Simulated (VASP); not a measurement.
# SiB5 (P3m1) in VASP: relaxation of cell and atoms with PBE

Aim: the relaxation of cell and atoms of SiB5 with PBE.

Everything below comes from runs of VASP 6.6.1. Logs are shortened: lines on timing, memory, paths and dates and some standing lists are left out, and cuts for length are marked.

### 1 The cell of the first run

The structure is trigonal, space group P3m1 (No. 156). The conventional cell has a = 2.886 Å, b = 2.886 Å, c = 7.070 Å, α = 90.00°, β = 90.00°, γ = 120.00°. Within 2.3 Å of Si (site symmetry 3m) lie 4 B at 1.77 Å. B (site symmetry 3m) has 4 B at 1.77 Å within 2.3 Å. B (site symmetry 3m) has 4 B at 1.77 Å within 2.3 Å. B (site symmetry 3m) has 3 B at 1.77 Å and 1 Si at 1.77 Å within 2.3 Å. B (site symmetry 3m) has 4 B at 1.77 Å within 2.3 Å. Within 2.3 Å of B (site symmetry 3m) lie 3 Si at 1.77 Å and 1 B at 1.77 Å.

### 2 Relaxation of cell and atoms, PBE

INCAR reads:

```
PREC     = Accurate       # precision mode
ENCUT    = 500            # plane-wave cutoff, eV
EDIFF    = 1E-7           # SCF threshold, eV
ISMEAR   = 0              # smearing method
SIGMA    = 0.2            # smearing width, eV
LREAL    = F              # projectors in reciprocal space
LASPH    = T              # aspherical terms in the spheres
NELM     = 120            # most SCF steps
ALGO     = Normal         # electronic algorithm
ISIF     = 3              # what is computed and relaxed
LWAVE    = F              # write WAVECAR
LCHARG   = F              # write CHGCAR
GGA      = PE             # functional
IBRION   = 2              # ionic algorithm
NSW      = 36             # ionic steps
EDIFFG   = -0.08          # ionic threshold
GGA_COMPAT= F            
NELMIN   = 4
```

KPOINTS reads:

```
regular mesh
0
Gamma
  6 6 3
```

POSCAR reads:

```
SiB5
1.0
    2.8860000000      0.0000000000      0.0000000000
   -1.4430000000      2.4993493200      0.0000000000
    0.0000000000      0.0000000000      7.0700000000
Si B
1 5
Direct
    0.0000000000      0.0000000000      0.0000000000
    0.6666666700      0.3333333300      0.5833000000
    0.3333333300      0.6666666700      0.6667000000
    0.0000000000      0.0000000000      0.2500000000
    0.6666666700      0.3333333300      0.3333000000
    0.3333333300      0.6666666700      0.9167000000
```

Potentials or basis: VASP PAW PBE potentials, release 64 (Si, B).

Command:

```sh
cat potpaw_PBE.64/Si/POTCAR potpaw_PBE.64/B/POTCAR > POTCAR
mpirun -np 1 vasp_std > vasp.out
```

OUTCAR:

```text
PREC = Accurate
   ENCUT = 500
   EDIFF = 1E-7
   ISMEAR = 0
   LREAL = F
   LASPH = T
   NELM = 120
   ISIF = 3
   GGA = PE
   IBRION = 2
   NSW = 36
   EDIFFG = -0.08
   NELMIN = 4

 ion  position               nearest neighbor table
   1  0.000  0.000  0.000-   6 1.77   6 1.77   6 1.77   4 1.77
   2  0.667  0.333  0.583-   3 1.77   3 1.77   3 1.77   5 1.77
   3  0.333  0.667  0.667-   2 1.77   2 1.77   2 1.77   6 1.77
   4  0.000  0.000  0.250-   5 1.77   5 1.77   5 1.77   1 1.77
   5  0.667  0.333  0.333-   4 1.77   4 1.77   4 1.77   2 1.77
   6  0.333  0.667  0.917-   1 1.77   1 1.77   1 1.77   3 1.77

  LATTYP: Found a hexagonal cell.
 ALAT       =     2.8860000000
 C/A-ratio  =     2.4497574498

  Lattice vectors:

 A1 = (   2.8860000000,   0.0000000000,   0.0000000000)
 A2 = (  -1.4430000000,   2.4993493200,   0.0000000000)
 A3 = (   0.0000000000,   0.0000000000,   7.0700000000)

Analysis of symmetry for initial positions (statically):
=====================================================================
 Subroutine PRICEL returns:
 Original cell was already a primitive cell.

 Routine SETGRP: Setting up the symmetry group for a
 hexagonal supercell.

 Subroutine GETGRP returns: Found  6 space group operations
 (whereof  6 operations were pure point group operations)
 out of a pool of 24 trial point group operations.

The static configuration has the point symmetry C_3v.

Analysis of symmetry for dynamics (positions and initial velocities):
=====================================================================
 Subroutine PRICEL returns:
 Original cell was already a primitive cell.

 Routine SETGRP: Setting up the symmetry group for a
 hexagonal supercell.

 Subroutine GETGRP returns: Found  6 space group operations
 (whereof  6 operations were pure point group operations)
 out of a pool of 24 trial point group operations.

The dynamic configuration has the point symmetry C_3v.

 Subroutine INISYM returns: Found  6 space group operations
 (whereof  6 operations are pure point group operations),
 and found     1 'primitive' translations

----------------------------------------------------------------------------------------

                                     Primitive cell

  volume of cell :      50.9968

  direct lattice vectors                    reciprocal lattice vectors
     2.886000000  0.000000000  0.000000000     0.346500347  0.200052068  0.000000000
    -1.443000000  2.499349320  0.000000000     0.000000000  0.400104136  0.000000000
     0.000000000  0.000000000  7.070000000     0.000000000  0.000000000  0.141442716

  length of vectors
     2.886000000  2.886000004  7.070000000     0.400104136  0.400104136  0.141442716

  position of ions in fractional coordinates (direct lattice)
     0.000000000  0.000000000  0.000000000
     0.666666670  0.333333330  0.583300000
     0.333333330  0.666666670  0.666700000
     0.000000000  0.000000000  0.250000000
     0.666666670  0.333333330  0.333300000
     0.333333330  0.666666670  0.916700000

  ion indices of the primitive-cell ions
   primitive index   ion index
                 1           1
                 2           2
                 3           3
                 4           4
                 5           5
                 6           6

----------------------------------------------------------------------------------------

 KPOINTS: regular mesh

Automatic generation of k-mesh.
 Grid dimensions read from file:
 generate k-points for:    6    6    3

 Generating k-lattice:

  Cartesian coordinates                     Fractional coordinates (reciprocal lattice)
     0.057750058  0.033342011  0.000000000     0.166666667  0.000000000  0.000000000
     0.000000000  0.066684023  0.000000000     0.000000000  0.166666667  0.000000000
     0.000000000  0.000000000  0.047147572     0.000000000  0.000000000  0.333333333

  Length of vectors
     0.066684023  0.066684023  0.047147572

  Shift w.r.t. Gamma in fractional coordinates (k-lattice)
     0.000000000  0.000000000  0.000000000

 Subroutine IBZKPT returns following result:
 ===========================================

 Found     17 irreducible k-points:

 Following reciprocal coordinates:
            Coordinates               Weight
  0.000000  0.000000  0.000000      1.000000
  0.166667  0.000000  0.000000      6.000000
  0.333333 -0.000000  0.000000      6.000000
  0.500000  0.000000  0.000000      3.000000
  0.166667  0.166667  0.000000      6.000000
  0.333333  0.166667  0.000000     12.000000
[... 9 lines left out ...]
 -0.166667  0.500000  0.333333     12.000000
  0.333333  0.333333  0.333333      4.000000
   k-points           NKPTS =     17   k-points in BZ     NKDIM =     17   number of bands    NBANDS=     13
   number of dos      NEDOS =    301   number of ions     NIONS =      6
   total plane-waves  NPLWV =  31104
   dimension x,y,z NGX =    24 NGY =   24 NGZ =   54
   dimension x,y,z NGXF=    48 NGYF=   48 NGZF=  108
   ions per type =               1   5
   NGX,Y,Z   is equivalent  to a cutoff of  13.83, 13.83, 12.70 a.u.
   NGXF,Y,Z  is equivalent  to a cutoff of  27.65, 27.65, 25.40 a.u.
 SYSTEM =  unknown system
   PREC   = accura    normal or accurate (medium, high low for compatibility)
   ISTART =      0    job   : 0-new  1-cont  2-samecut
   ICHARG =      2    charge: 1-file 2-atom 10-const
   ISPIN  =      1    spin polarized calculation?
   LNONCOLLINEAR =      F non collinear calculations
   LSORBIT =      F    spin-orbit coupling
   LASPH  =      T    aspherical Exc in radial PAW
   ENCUT  =  500.0 eV  36.75 Ry    6.06 a.u.   5.26  5.26 12.89*2*pi/ulx,y,z
   NELM   =    120;   NELMIN=  4; NELMDL= -5     # of ELM steps
   EDIFF  = 0.1E-06   stopping-criterion for ELM
   LREAL  =      F    real-space projection
   EDIFFG = -.8E-01   stopping-criterion for IOM
   NSW    =     36    number of steps for IOM
   IBRION =      2    ionic relax: 0-MD 1-quasi-New 2-CG
   NFREE  =      1    steps in history (QN), initial steepest desc. (CG)
   ISIF   =      3    stress and relaxation
   ISYM   =      2    0-nonsym 1-usesym 2-fastsym
   POTIM  = 0.5000    time-step for ionic-motion
   TEBEG  =    0.0;   TEEND  =   0.0 temperature during run
   PSTRESS=    0.0 pullay stress
   NELECT =      19.0000    total number of electrons
   NUPDOWN=      -1.0000    fix difference up-down
   EMIN   =  10.00;   EMAX   =-10.00  energy-range for DOS
   EFERMI =   0.00;   METHOD = LEGACY
   ISMEAR =     0;   SIGMA  =   0.20  broadening in eV -4-tet -1-fermi 0-gaus
   EFERMI_NEDOS =   21; number of points for ismear=-14 and -15
   IALGO  =     38    algorithm
   IMIX   =      4    mixing-type and parameters
     AMIX     =   0.40;   BMIX     =  1.00
     AMIX_MAG =   1.60;   BMIX_MAG =  1.00
  volume/ion in A,a.u.               =       8.50        57.36
  Fermi-wavevector in a.u.,A,eV,Ry     =   1.178000  2.226096 18.880573  1.387683
  Thomas-Fermi vector in A             =   2.314336
   LORBIT       =      0    0 simple, 1 ext, 2 COOP (PROOUT), +10 PAW based schemes
   GGA     = PE    functional components
   LHFCALC =     F    Hartree Fock is set to
   AEXX    =    0.0000 exact exchange contribution
   IVDW    =     0    specifies the selected vdW correction
   LEPSILON=     F    determine dielectric tensor
   LRPA    =     F    only Hartree local field effects (RPA)
 conjugate gradient relaxation of ions
 non-spin polarized calculation
 Gauss-broadening in eV      SIGMA  =   0.20
  energy-cutoff  :      500.00
  volume of cell :       51.00
 maximum number of plane-waves:      1308
 NGX is ok and might be reduce to    24

--------------------------------------- Ionic step        1  -------------------------------------------

 number of electron      19.0000001 magnetization

 Free energy of the ion-electron system (eV)
  ---------------------------------------------------
  ext. energy  EPLUGINS =         0.00000000
  ---------------------------------------------------
  free energy    TOTEN  =       -32.01079328 eV

  energy without entropy =      -31.96451876  energy(sigma->0) =      -31.98765602

------------------------ aborting loop because EDIFF is reached ----------------------------------------

  FORCE on cell =-STRESS in cart. coord.  units (eV):
  Direction    XX          YY          ZZ          XY          YZ          ZX
  --------------------------------------------------------------------------------------
  -------------------------------------------------------------------------------------
  Total       11.3932006     11.3932007     12.8176385      0.0000000     -0.0000000     -0.0000000
  in kB      357.9427966    357.9427980    402.6946874      0.0000000     -0.0000000     -0.0000000
  external PRESSURE =     372.8600940 kB  Pullay stress =       0.0000000 kB
[... 101 lines left out ...]
  FREE ENERGIE OF THE ION-ELECTRON SYSTEM (eV)
  ---------------------------------------------------
  free  energy   TOTEN  =       -34.0520662886 eV

  energy  without entropy=      -34.0068781940  energy(sigma->0) =      -34.02947224

[... ionic steps 4 to 22 ...]

--------------------------------------- Ionic step       23  -------------------------------------------

 number of electron      19.0000000 magnetization

------------------------ aborting loop because EDIFF is reached ----------------------------------------

  FORCE on cell =-STRESS in cart. coord.  units (eV):
  Direction    XX          YY          ZZ          XY          YZ          ZX
  --------------------------------------------------------------------------------------
  -------------------------------------------------------------------------------------
  Total        0.1673163      0.1673163      0.3193367      0.0000000      0.0000000     -0.0000000
  in kB        5.4165030      5.4165030     10.3378325      0.0000000      0.0000000     -0.0000000
  external PRESSURE =       7.0569462 kB  Pullay stress =       0.0000000 kB
[... 65 lines left out ...]
  energy  without entropy=      -35.4897658925  energy(sigma->0) =      -35.50878177

--------------------------------------- Ionic step       25  -------------------------------------------

 number of electron      19.0000000 magnetization

 Free energy of the ion-electron system (eV)
  ---------------------------------------------------
  ext. energy  EPLUGINS =         0.00000000
  ---------------------------------------------------
  free energy    TOTEN  =       -35.52851905 eV

  energy without entropy =      -35.49059790  energy(sigma->0) =      -35.50955848

 E-fermi :   7.6491     XC(G=0): -11.6784

 val. band max:        7.4007003841   @ k =   0.1667   0.0000   0.3333
 cond. band min:       7.6596444062   @ k =   0.3333  -0.0000   0.3333
 fundamental gap:      0.2589440222
 Fermi energy:         7.6491315207

 k-point     1 :       0.0000    0.0000    0.0000
  band No.  band energies     occupation
      1      -8.5591      2.00000
      2      -5.7409      2.00000
      3      -4.0559      2.00000
      4       1.8566      2.00000
      5       2.8382      2.00000
      6       6.6015      2.00000
      7       6.6015      2.00000
      8       9.7131      0.00000
      9       9.7131      0.00000
     10      11.6498      0.00000
     11      11.7512      0.00000
     12      11.7512      0.00000
     13      13.3343      0.00000
[... 287 lines left out ...]
  FREE ENERGIE OF THE ION-ELECTRON SYSTEM (eV)
  ---------------------------------------------------
  free  energy   TOTEN  =       -35.5285190540 eV

  energy  without entropy=      -35.4905978984  energy(sigma->0) =      -35.50955848

 reached required accuracy - stopping structural energy minimisation
```

Run time: 3.6 min. Hardware: 1 thread of Intel Xeon 8481C, shared host; peak memory 0.17 GiB.

Results:

* Free energy: -35.5285 eV
* Relaxed volume: 8.26 Å³/atom
* Relaxed cell: a = 2.883 Å, b = 2.883 Å, c = 6.888 Å, α = 90.00°, β = 90.00°, γ = 120.00°
* Space group after relaxing (to 0.1 Å): P3m1 (No. 156)
* Energy gained by relaxing: 586.3 meV/atom
* Ionic steps: 25
* Pressure after relaxing: 0.2 GPa
* Largest force after relaxing: 0.076 eV/Å
* Band gap on the k mesh: zero (an odd number of electrons rules out a gap without spin polarisation)

Forces in eV/Å, atoms in the order of the input:
```
Si   0.000  0.000  0.047
B    0.000  0.000 -0.023
B    0.000  0.000 -0.056
B    0.000  0.000  0.076
B    0.000  0.000 -0.010
B    0.000  0.000 -0.033
```

Stress tensor (GPa, compression positive):
```
 0.32  0.00  0.00
 0.00  0.32  0.00
 0.00  0.00 -0.10
```

Step by step:
```
step  energy change (eV)  largest force (eV/Å)  pressure (GPa)  volume (Å³)
   1              0.0000                5.9915           37.29        51.00
   2             -1.6294                1.8347          -15.88        67.03
   3             -2.0413                1.5472           -5.81        61.17
   4             -2.0419                1.5645           -5.30        60.95
   5             -2.3129                1.1648           -3.14        59.16
   6             -2.4447                2.3943            0.43        56.95
   7             -2.5800                1.4364            0.52        56.20
   8             -2.6611                1.1263            1.28        54.83
   9             -2.7318                1.3691            0.27        54.62
  10             -2.9405                1.5468           -2.42        53.99
  11             -3.0607                3.2370           -4.15        52.70
  12             -3.0794                1.5581           -4.33        53.29
  13             -3.0959                2.1270           -4.51        53.07
  14             -3.1479                2.2322           -4.47        52.77
  15             -3.2418                2.6632           -3.52        51.89
  16             -3.2463                2.8642           -2.84        51.58
  17             -3.3382                2.2025           -3.05        51.30
  18             -3.4796                0.6996           -2.59        50.47
  19             -3.4904                0.5150           -2.14        50.21
  20             -3.4909                0.5437           -1.98        50.13
  21             -3.5017                0.3640           -1.02        49.91
  22             -3.5091                0.4652            0.84        49.52
  23             -3.5151                0.2165            0.71        49.49
  24             -3.5170                0.1014            0.60        49.46
  25             -3.5177                0.0758            0.18        49.56
```

Final structure:
```
CELL_PARAMETERS angstrom
2.88256 0.00000 0.00000
-1.44128 2.49637 0.00000
0.00000 0.00000 6.88768
ATOMIC_POSITIONS crystal
Si 0.00000 0.00000 0.06510
B 0.66667 0.33333 0.51519
B 0.33333 0.66667 0.64110
B 0.00000 0.00000 0.37277
B 0.66667 0.33333 0.27493
B 0.33333 0.66667 0.88092
```

Caveat: the k points lie up to 0.42 Å⁻¹ apart in the final cell, too coarse for converged energies and pressures of a metal; an odd number of electrons without spin polarisation forces a metal; a magnetic or distorted state may lie lower; the relaxation stopped at a loose force limit of 0.08 eV/Å, so its end isn't a converged minimum.

The gap in the log of VASP goes by the Fermi energy; the results here count the filled bands.